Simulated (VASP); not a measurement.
# Zn (R-3m) in VASP: electric field gradients with r2SCAN

Aim: the electric field gradients of Zn with r2SCAN.

Program: VASP 6.6.1. These are calculated values, not measurements. Logs are shortened: lines on timing, memory, paths and dates and some standing lists are left out, and cuts for length are marked.

## 1. The cell of the first run

The structure is trigonal, space group R-3m (No. 166). The conventional cell has a = 3.770 Å, b = 3.770 Å, c = 9.234 Å, α = 90.00°, β = 90.00°, γ = 120.00°. Zn (site symmetry 3m) has 4 Zn at 1.89 to 2.48 Å within 2.5 Å.

## 2. Electric field gradients, r2SCAN

The input, POSCAR:

```
Zn
1.0
    0.0000000000      2.6657071200      2.6657071200
    2.6657071200      0.0000000000      2.6657071200
    2.6657071200      2.6657071200      0.0000000000
Zn
2
Direct
   -0.1925000000     -0.1025000000     -0.1025000000
    0.1925000000      0.1025000000      0.1025000000
```

The input, INCAR.step1:

```
  PREC = Accurate
  ENCUT = 520
  ISMEAR = -1
  SIGMA = 0.05
  LREAL = F
  LASPH = T
  NELM = 80
  ISYM = 0
  NBANDS = 19
  GGA = PE
  ALGO = Normal
  EDIFF = 1E-4
  LWAVE = T
  LCHARG = F
```

The input, INCAR.step2:

```
  PREC = Accurate
  ENCUT = 520
  EDIFF = 1E-8
  ISMEAR = -1
  SIGMA = 0.05
  LREAL = F
  LASPH = T
  NELM = 80
  ALGO = Normal
  ISIF = 2
  LWAVE = F
  LCHARG = F
  METAGGA = R2SCAN
  LMIXTAU = T
  LEFG = T
  ISYM = 0
  NBANDS = 19
  ISTART = 1
```

The input, KPOINTS:

```
Automatic mesh
0
Gamma
  10 10 10
```

Potentials or basis: VASP PAW PBE potentials, release 64 (Zn).

On the command line:

```
> cat potpaw_PBE.64/Zn/POTCAR > POTCAR
> cp INCAR.step1 INCAR
> mpirun -np 1 vasp_std > vasp.out
> cp INCAR.step2 INCAR
> mpirun -np 1 vasp_std > vasp.out
```

OUTCAR:

```text
PREC = Accurate
   ENCUT = 520
   EDIFF = 1E-8
   ISMEAR = -1
   LREAL = F
   LASPH = T
   NELM = 80
   ISIF = 2
   METAGGA = R2SCAN
   ISYM = 0
   ISTART = 1

 ion  position               nearest neighbor table
   1  0.807  0.898  0.898-   2 1.89   2 2.48   2 2.48   2 2.48
   2  0.193  0.102  0.102-   1 1.89   1 2.48   1 2.48   1 2.48

IMPORTANT INFORMATION: All symmetrisations will be switched off!
NOSYMM: (Re-)initialisation of all symmetry stuff for point group C_1.

----------------------------------------------------------------------------------------

                                     Primitive cell

  volume of cell :      37.8850

  direct lattice vectors                    reciprocal lattice vectors
     0.000000000  2.665707120  2.665707120    -0.187567492  0.187567492  0.187567492
     2.665707120  0.000000000  2.665707120     0.187567492 -0.187567492  0.187567492
     2.665707120  2.665707120  0.000000000     0.187567492  0.187567492 -0.187567492

  length of vectors
     3.769879162  3.769879162  3.769879162     0.324876427  0.324876427  0.324876427

  position of ions in fractional coordinates (direct lattice)
     0.807500000  0.897500000  0.897500000
     0.192500000  0.102500000  0.102500000

  ion indices of the primitive-cell ions
   primitive index   ion index
                 1           1
                 2           2

----------------------------------------------------------------------------------------

 KPOINTS: Automatic mesh

Automatic generation of k-mesh.
 Grid dimensions read from file:
 generate k-points for:   10   10   10

 Generating k-lattice:

  Cartesian coordinates                     Fractional coordinates (reciprocal lattice)
    -0.018756749  0.018756749  0.018756749     0.100000000  0.000000000  0.000000000
     0.018756749 -0.018756749  0.018756749     0.000000000  0.100000000  0.000000000
     0.018756749  0.018756749 -0.018756749     0.000000000  0.000000000  0.100000000

  Length of vectors
     0.032487643  0.032487643  0.032487643

  Shift w.r.t. Gamma in fractional coordinates (k-lattice)
     0.000000000  0.000000000  0.000000000

 Subroutine IBZKPT returns following result:
 ===========================================

[... 82 lines left out ...]
   NGX = 13   NGY = 13   NGZ = 13

 number of electron      24.0000006 magnetization

 Free energy of the ion-electron system (eV)
  ---------------------------------------------------
  ext. energy  EPLUGINS =         0.00000000
  ---------------------------------------------------
  free energy    TOTEN  =       -15.23124591 eV

  energy without entropy =      -15.22585516  energy(sigma->0) =      -15.22855053

 E-fermi :   1.3493     XC(G=0): -10.9553

 val. band max:        1.2619650321   @ k =   0.5000  -0.3000   0.3000
 cond. band min:       1.3689343357   @ k =   0.5000   0.3000  -0.2000
 fundamental gap:      0.1069693037
 Fermi energy:         1.3492540792

 k-point     1 :       0.0000    0.0000    0.0000
  band No.  band energies     occupation
      1      -8.4813      2.00000
      2      -7.4979      2.00000
      3      -7.4978      2.00000
      4      -7.3975      2.00000
      5      -7.0395      2.00000
      6      -7.0394      2.00000
[... 505 lines left out ...]
      6      -6.9706      2.00000
[... 11 lines left out ...]
     18      12.4218      0.00000
     19      13.9419      0.00000

 [... further k-points ...]

------------------------ aborting loop because EDIFF is reached ----------------------------------------

  FORCE on cell =-STRESS in cart. coord.  units (eV):
  Direction    XX          YY          ZZ          XY          YZ          ZX
  --------------------------------------------------------------------------------------
  -------------------------------------------------------------------------------------
  Total        5.3816870      5.3815848      5.3815843     -5.2564777      5.2547019     -5.2564774
  in kB      227.5944802    227.5901570    227.5901377   -222.2993093    222.2242115   -222.2992985
  external PRESSURE =     227.5915917 kB  Pullay stress =       0.0000000 kB

 VOLUME and BASIS-vectors are now :
 -----------------------------------------------------------------------------
  energy-cutoff  :      520.00
  volume of cell :       37.88
      direct lattice vectors                 reciprocal lattice vectors
     0.000000000  2.665707120  2.665707120    -0.187567492  0.187567492  0.187567492
     2.665707120  0.000000000  2.665707120     0.187567492 -0.187567492  0.187567492
     2.665707120  2.665707120  0.000000000     0.187567492  0.187567492 -0.187567492

 POSITION                                       TOTAL-FORCE (eV/Angst)
 -----------------------------------------------------------------------------------
      4.78494      4.54503      4.54503        -4.520755      4.521139      4.521140
      0.54647      0.78638      0.78638         4.520755     -4.521139     -4.521140
 -----------------------------------------------------------------------------------
    total drift:                               -0.000021      0.000015      0.000015

  FREE ENERGIE OF THE ION-ELECTRON SYSTEM (eV)
  ---------------------------------------------------
  free  energy   TOTEN  =       -15.2312459108 eV

  energy  without entropy=      -15.2258551577  energy(sigma->0) =      -15.22855053

 Electric field gradients (V/A^2)
---------------------------------------------------------------------
 ion       V_xx      V_yy      V_zz      V_xy      V_xz      V_yz
---------------------------------------------------------------------
   1      -0.001     0.000     0.000    33.113    33.113   -33.121
   2      -0.001     0.001     0.001    33.111    33.111   -33.120
---------------------------------------------------------------------

 Electric field gradients after diagonalization (V/A^2)
 (convention: |V_zz| > |V_xx| > |V_yy|)
----------------------------------------------------------------------
 ion       V_xx      V_yy      V_zz     asymmetry (V_yy - V_xx)/ V_zz
----------------------------------------------------------------------
   1      33.121    33.109   -66.231       0.000
   2      33.121    33.108   -66.229       0.000
----------------------------------------------------------------------

           NMR quadrupolar parameters

 Cq : quadrupolar parameter    Cq=e*Q*V_zz/h
 eta: asymmetry parameters     (V_yy - V_xx)/ V_zz
 Q  : nuclear electric quadrupole moment in mb (millibarn)
----------------------------------------------------------------------
 ion       Cq(MHz)       eta       Q (mb)
----------------------------------------------------------------------
   1      -0.160       0.000       1.000
   2      -0.160       0.000       1.000
----------------------------------------------------------------------
```

It took 13 min on 1 thread of Intel Xeon 6975P-C (Granite Rapids), shared host; peak memory 0.4 GiB.

Results:

| Property | Result |
| --- | --- |
| Free energy | -15.2312 eV |
| Pressure | 22.8 GPa |
| Largest force | 7.831 eV/Å |
| Band gap on the k mesh | zero (bands 12 and 13 overlap by 6.71 eV) |
| Largest electric field gradient by atom | Zn -66.2 V/Å² |

Forces in eV/Å, atoms in the order of the input:
```
Zn  -4.521  4.521  4.521
Zn   4.521 -4.521 -4.521
```

Stress tensor (GPa, compression positive):
```
 22.76 -22.23 -22.23
-22.23  22.76  22.22
-22.23  22.22  22.76
```

Electric field gradients, principal values (V/Å²):
| atom | least | middle | greatest (by size) |
| --- | --- | --- | --- |
| 1 Zn | 33.109 | 33.121 | -66.231 |
| 2 Zn | 33.108 | 33.121 | -66.229 |

Caveat: the cell stands under pressure; without QUAD_EFG the Cq values of the log hold for a quadrupole moment of 1 mb, not for the nuclei; the PAW data sets were made with another functional, which shifts forces and pressure a little.

The gap in the log of VASP goes by the Fermi energy; the results here count the filled bands.